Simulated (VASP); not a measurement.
# W16N (a cell with a defect) in VASP: single point with PBE+D3(BJ)

Aim: the single point of W16N (a cell with a defect) with PBE+D3(BJ).

Everything below comes from runs of VASP 6.6.1. Logs are shortened: lines on timing, memory, paths and dates and some standing lists are left out, and cuts for length are marked.

## Step 1: The cell of the first run

The cell holds a defect, 17 atoms: a = 6.320 Å, b = 6.320 Å, c = 6.320 Å, α = 90.00°, β = 90.00°, γ = 90.00°.

## Step 2: Single point, PBE+D3(BJ)

INCAR

```
ALGO = Normal
EDIFF = 1E-6
ENCUT = 520
GGA = PE
ISIF = 2
ISMEAR = -1
IVDW = 12
LASPH = True
LCHARG = True
LELF = True
LREAL = Auto
LVHAR = True
LWAVE = False
NBANDS = 128
NELM = 80
PREC = Accurate
SIGMA = 0.1
```

KPOINTS

```
k-points
0
Gamma
  3 3 3
```

POSCAR

```
W16N
1.0
    6.3200000000      0.0000000000      0.0000000000
    0.0000000000      6.3200000000      0.0000000000
    0.0000000000      0.0000000000      6.3200000000
W N
16 1
Direct
   -0.0011791139     -0.0011846519      0.0018275316
    0.4987848101     -0.0069501582     -0.0049963608
   -0.0011791139      0.5011737342      0.0018253165
   -0.0011547468     -0.0065397152      0.5125036392
    0.2850378165      0.2499950949      0.2468781646
    0.4987848101      0.5069376582     -0.0049969937
    0.4988568038     -0.0049386076      0.5073177215
    0.7125685127      0.2499952532      0.2466457278
   -0.0011547468      0.5065229430      0.5125004747
    0.2497012658      0.7499928797      0.2547580696
    0.2501031646      0.2499933544      0.7585776899
    0.4988568038      0.5049259494      0.5073183544
    0.7479216772      0.7499928797      0.2547431962
    0.7475199367      0.2499933544      0.7585229430
    0.2477330696      0.7499930380      0.7589892405
    0.7500156646      0.7499930380      0.7589973101
   -0.0012390823      0.2499862342      0.3233933544
```

Potentials or basis: VASP PAW PBE potentials, release 64 (W_sv, N).

The run is started by

```console
cat potpaw_PBE.64/W_sv/POTCAR potpaw_PBE.64/N/POTCAR > POTCAR
mpirun -np 1 vasp_std > vasp.out
```

OUTCAR:

```text
EDIFF = 1E-6
   ENCUT = 520
   GGA = PE
   ISIF = 2
   ISMEAR = -1
   IVDW = 12
   LASPH = True
   LREAL = Auto
   NELM = 80
   PREC = Accurate
 IVDW          = 12

 ion  position               nearest neighbor table
   1  0.999  0.999  0.002-  17 2.58  16 2.70  15 2.70  11 2.72  14 2.72  10 2.75  13 2.75   8 2.86
                             5 2.86   4 3.09   3 3.15   2 3.16   2 3.16   3 3.17   4 3.23
   2  0.499  0.993  0.995-   8 2.64   5 2.64  15 2.66  16 2.67  11 2.71  14 2.71  10 2.74  13 2.74
                             6 3.07   7 3.08   1 3.16   1 3.16   7 3.24   6 3.25
   3  0.999  0.501  0.002-  17 2.58  16 2.70  15 2.70  11 2.72  14 2.72  10 2.75  13 2.75   8 2.86
                             5 2.86   9 3.09   1 3.15   6 3.16   6 3.16   1 3.17   9 3.23
   4  0.999  0.993  0.513-  17 2.01  16 2.70  15 2.70  10 2.74  13 2.75  11 2.75  14 2.75   5 2.95
                             8 2.95   9 3.08   1 3.09   7 3.16   7 3.16   1 3.23   9 3.24
   5  0.285  0.250  0.247-  17 1.87   6 2.64   2 2.64  12 2.67   7 2.67   8 2.70   1 2.86   3 2.86
                             9 2.95   4 2.95  11 3.09  10 3.17  10 3.17  11 3.24
   6  0.499  0.507  0.995-   8 2.64   5 2.64  15 2.66  16 2.67  11 2.71  14 2.71  10 2.74  13 2.74
                             2 3.07  12 3.08   3 3.16   3 3.16  12 3.24   2 3.25
   7  0.499  0.995  0.507-   5 2.67   8 2.67  13 2.72  10 2.73  15 2.73  16 2.73  14 2.75  11 2.75
                             2 3.08  12 3.10   4 3.16   4 3.16  12 3.22   2 3.24
   8  0.713  0.250  0.247-  17 1.87   6 2.64   2 2.64  12 2.67   7 2.67   5 2.70   1 2.86   3 2.86
                             9 2.95   4 2.95  14 3.09  13 3.17  13 3.17  14 3.24
   9  0.999  0.507  0.513-  17 2.01  16 2.70  15 2.70  10 2.74  13 2.75  11 2.75  14 2.75   5 2.95
                             8 2.95   4 3.08   3 3.09  12 3.16  12 3.16   3 3.23   4 3.24
  10  0.250  0.750  0.255-  12 2.73   7 2.73   6 2.74   2 2.74   9 2.74   4 2.74   3 2.75   1 2.75
                            15 3.13  13 3.15   5 3.17   5 3.17  13 3.17  15 3.19
  11  0.250  0.250  0.759-   2 2.71   6 2.71   1 2.72   3 2.72   9 2.75   4 2.75   7 2.75  12 2.75
                             5 3.09  14 3.14  15 3.16  15 3.16  14 3.18   5 3.24
  12  0.499  0.505  0.507-   5 2.67   8 2.67  13 2.72  10 2.73  15 2.73  16 2.73  14 2.75  11 2.75
                             6 3.08   7 3.10   9 3.16   9 3.16   7 3.22   6 3.24
  13  0.748  0.750  0.255-  12 2.72   7 2.72   6 2.74   2 2.74   9 2.75   4 2.75   3 2.75   1 2.75
                            16 3.13  10 3.15   8 3.17   8 3.17  10 3.17  16 3.19
  14  0.748  0.250  0.759-   2 2.71   6 2.71   1 2.72   3 2.72   9 2.75   4 2.75   7 2.75  12 2.75
                             8 3.09  11 3.14  16 3.16  16 3.16  11 3.18   8 3.24
  15  0.248  0.750  0.759-   6 2.66   2 2.66   4 2.70   9 2.70   3 2.70   1 2.70  12 2.73   7 2.73
                            10 3.13  16 3.15  11 3.16  11 3.16  16 3.17  10 3.19
  16  0.750  0.750  0.759-   6 2.67   2 2.67   4 2.70   9 2.70   3 2.70   1 2.70  12 2.73   7 2.73
                            13 3.13  15 3.15  14 3.16  14 3.16  15 3.17  13 3.19
  17  0.999  0.250  0.323-   8 1.87   5 1.87   4 2.01   9 2.01   1 2.58   3 2.58

  LATTYP: Found a simple cubic cell.
 ALAT       =     6.3200000000

  Lattice vectors:

 A1 = (   6.3200000000,   0.0000000000,   0.0000000000)
 A2 = (   0.0000000000,   6.3200000000,   0.0000000000)
 A3 = (   0.0000000000,   0.0000000000,   6.3200000000)

Analysis of symmetry for initial positions (statically):
=====================================================================
 Subroutine PRICEL returns:
 Original cell was already a primitive cell.

 Routine SETGRP: Setting up the symmetry group for a
 simple cubic supercell.

 Subroutine GETGRP returns: Found  1 space group operations
 (whereof  1 operations were pure point group operations)
 out of a pool of 48 trial point group operations.

The static configuration has the point symmetry C_1 .

Analysis of symmetry for dynamics (positions and initial velocities):
=====================================================================
 Subroutine PRICEL returns:
 Original cell was already a primitive cell.

 Routine SETGRP: Setting up the symmetry group for a
 simple cubic supercell.

 Subroutine GETGRP returns: Found  1 space group operations
 (whereof  1 operations were pure point group operations)
 out of a pool of 48 trial point group operations.

The dynamic configuration has the point symmetry C_1 .

 Subroutine INISYM returns: Found  1 space group operations
 (whereof  1 operations are pure point group operations),
 and found     1 'primitive' translations

----------------------------------------------------------------------------------------

                                     Primitive cell

  volume of cell :     252.4360

  direct lattice vectors                    reciprocal lattice vectors
     6.320000000  0.000000000  0.000000000     0.158227848  0.000000000  0.000000000
[... 68 lines left out ...]

 Found     14 irreducible k-points:

 Following reciprocal coordinates:
            Coordinates               Weight
  0.000000  0.000000  0.000000      1.000000
  0.333333  0.000000  0.000000      2.000000
  0.000000  0.333333  0.000000      2.000000
  0.000000  0.000000  0.333333      2.000000
  0.333333  0.333333  0.000000      2.000000
  0.000000  0.333333  0.333333      2.000000
  0.333333  0.000000  0.333333      2.000000
 -0.333333  0.333333  0.000000      2.000000
 -0.333333  0.000000  0.333333      2.000000
  0.000000 -0.333333  0.333333      2.000000
  0.333333  0.333333  0.333333      2.000000
 -0.333333  0.333333  0.333333      2.000000
 -0.333333 -0.333333  0.333333      2.000000
  0.333333 -0.333333  0.333333      2.000000
   k-points           NKPTS =     14   k-points in BZ     NKDIM =     14   number of bands    NBANDS=    128
   number of dos      NEDOS =    301   number of ions     NIONS =     17
   total plane-waves  NPLWV = 110592
   dimension x,y,z NGX =    48 NGY =   48 NGZ =   48
   dimension x,y,z NGXF=    96 NGYF=   96 NGZF=   96
   ions per type =              16   1
   NGX,Y,Z   is equivalent  to a cutoff of  12.63, 12.63, 12.63 a.u.
   NGXF,Y,Z  is equivalent  to a cutoff of  25.25, 25.25, 25.25 a.u.
 SYSTEM =  unknown system
   PREC   = accura    normal or accurate (medium, high low for compatibility)
   ISTART =      0    job   : 0-new  1-cont  2-samecut
   ICHARG =      2    charge: 1-file 2-atom 10-const
   ISPIN  =      1    spin polarized calculation?
   LNONCOLLINEAR =      F non collinear calculations
   LSORBIT =      F    spin-orbit coupling
   LASPH  =      T    aspherical Exc in radial PAW
   ENCUT  =  520.0 eV  38.22 Ry    6.18 a.u.  11.75 11.75 11.75*2*pi/ulx,y,z
   NELM   =     80;   NELMIN=  2; NELMDL= -5     # of ELM steps
   EDIFF  = 0.1E-05   stopping-criterion for ELM
   LREAL  =      T    real-space projection
   EDIFFG = 0.1E-04   stopping-criterion for IOM
   NSW    =      0    number of steps for IOM
   IBRION =     -1    ionic relax: 0-MD 1-quasi-New 2-CG
   NFREE  =      0    steps in history (QN), initial steepest desc. (CG)
   ISIF   =      2    stress and relaxation
   ISYM   =      2    0-nonsym 1-usesym 2-fastsym
   POTIM  = 0.5000    time-step for ionic-motion
   TEBEG  =    0.0;   TEEND  =   0.0 temperature during run
   PSTRESS=    0.0 pullay stress
   NELECT =     229.0000    total number of electrons
   NUPDOWN=      -1.0000    fix difference up-down
   EMIN   =  10.00;   EMAX   =-10.00  energy-range for DOS
   EFERMI =   0.00;   METHOD = LEGACY
   ISMEAR =    -1;   SIGMA  =   0.10  broadening in eV -4-tet -1-fermi 0-gaus
   EFERMI_NEDOS =   21; number of points for ismear=-14 and -15
   IALGO  =     38    algorithm
   IMIX   =      4    mixing-type and parameters
     AMIX     =   0.40;   BMIX     =  1.00
     AMIX_MAG =   1.60;   BMIX_MAG =  1.00
  volume/ion in A,a.u.               =      14.85       100.21
  Fermi-wavevector in a.u.,A,eV,Ry     =   1.584782  2.994804 34.171502  2.511535
  Thomas-Fermi vector in A             =   2.684347
   LORBIT       =      0    0 simple, 1 ext, 2 COOP (PROOUT), +10 PAW based schemes
   GGA     = PE    functional components
   LHFCALC =     F    Hartree Fock is set to
   AEXX    =    0.0000 exact exchange contribution
   IVDW    =    12    specifies the selected vdW correction
   LEPSILON=     F    determine dielectric tensor
   LRPA    =     F    only Hartree local field effects (RPA)
 non-spin polarized calculation
  energy-cutoff  :      520.00
  volume of cell :      252.44
 maximum number of plane-waves:      6859
   NGX = 23   NGY = 23   NGZ = 23

 number of electron     228.9999998 magnetization

 Free energy of the ion-electron system (eV)
  ---------------------------------------------------
  ext. energy  EPLUGINS =         0.00000000
  ---------------------------------------------------
  free energy    TOTEN  =      -212.97331348 eV

  energy without entropy =     -212.65442403  energy(sigma->0) =     -212.81386876

 E-fermi :  11.8697     XC(G=0): -13.7771

 val. band max:       11.8595387934   @ k =   0.0000  -0.3333   0.3333
 cond. band min:      11.8769250169   @ k =   0.0000   0.0000   0.3333
 fundamental gap:      0.0173862236
 Fermi energy:        11.8696914772

 k-point     1 :       0.0000    0.0000    0.0000
  band No.  band energies     occupation
      1     -62.4183      2.00000
      2     -62.3915      2.00000
      3     -62.3136      2.00000
      4     -62.2722      2.00000
      5     -62.2679      2.00000
      6     -62.2277      2.00000
[... 1795 lines left out ...]
    125      13.7080      0.00000
    126      13.8461      0.00000
 [bands above 126 left out]

------------------------ aborting loop because EDIFF is reached ----------------------------------------

 Edisp (eV)  -11.63207

 E8    (eV) :    -5.9076

  FORCE on cell =-STRESS in cart. coord.  units (eV):
  Direction    XX          YY          ZZ          XY          YZ          ZX
  --------------------------------------------------------------------------------------
  -------------------------------------------------------------------------------------
  Total      29.04338    12.95212    14.39473    -0.00019    -0.00120     0.00969
  in kB     184.33448    82.20539    91.36142    -0.00123    -0.00759     0.06151
  external pressure =      119.30 kB  Pullay stress =        0.00 kB

 VOLUME and BASIS-vectors are now :
 -----------------------------------------------------------------------------
  energy-cutoff  :      520.00
  volume of cell :      252.44
      direct lattice vectors                 reciprocal lattice vectors
     6.320000000  0.000000000  0.000000000     0.158227848  0.000000000  0.000000000
     0.000000000  6.320000000  0.000000000     0.000000000  0.158227848  0.000000000
     0.000000000  0.000000000  6.320000000     0.000000000  0.000000000  0.158227848

 POSITION                                       TOTAL-FORCE (eV/Angst)
 -----------------------------------------------------------------------------------
      6.31255      6.31251      0.01155         0.000832     -0.005038      0.070831
      3.15232      6.27608      6.28842         0.002724     -0.065588      0.021001
      6.31255      3.16742      0.01154         0.000709      0.005392      0.070849
      6.31270      6.27867      3.23902        -0.001468      0.181626      0.093244
      1.80144      1.57997      1.56027         0.290579      0.000138      0.007263
      3.15232      3.20385      6.28842         0.002730      0.065508      0.021003
[... 9 lines left out ...]
      4.74010      4.73996      4.79686         0.065454     -0.000050      0.003220
      6.31217      1.57991      2.04385         0.003628     -0.000152     -0.785945
 -----------------------------------------------------------------------------------
    total drift:                               -0.000415      0.000250     -0.017863

  FREE ENERGIE OF THE ION-ELECTRON SYSTEM (eV)
  ---------------------------------------------------
  free  energy   TOTEN  =      -224.6053848489 eV

  energy  without entropy=     -224.2864953976  energy(sigma->0) =     -224.44594012
```

Run time: 19 min. Hardware: 1 thread of Intel Xeon Platinum 8259CL at 2.50GHz (Skylake/Cascade Lake), shared host; peak memory 0.49 GiB.

Results:

- Free energy: -224.6054 eV
- Pressure: 11.9 GPa
- Largest force: 0.786 eV/Å
- Band gap on the k mesh: zero (an odd number of electrons rules out a gap without spin polarisation)
- Dispersion energy per atom: -0.684 eV

Forces in eV/Å, atoms in the order of the input:
```
W    0.001 -0.005  0.071
W    0.003 -0.066  0.021
W    0.001  0.005  0.071
W   -0.001  0.182  0.093
W    0.291  0.000  0.007
W    0.003  0.066  0.021
W    0.000 -0.039  0.087
W   -0.289  0.000  0.021
W   -0.001 -0.182  0.093
W   -0.028  0.000  0.064
W    0.004  0.000  0.038
W    0.000  0.039  0.087
W    0.028  0.000  0.063
W   -0.004  0.000  0.044
W   -0.075  0.000  0.001
W    0.065  0.000  0.003
N    0.004  0.000 -0.786
```

Levels at points of the mesh, in eV from the Fermi level:
```tsv
k point	band 113	band 114	band 115	band 116	band 117	band 118
(0.00, 0.00, 0.00)	-0.52	0.04	0.28	0.43	0.56	0.61
```

Caveat: spin-orbit coupling is left out, which moves the levels of the heavy elements.
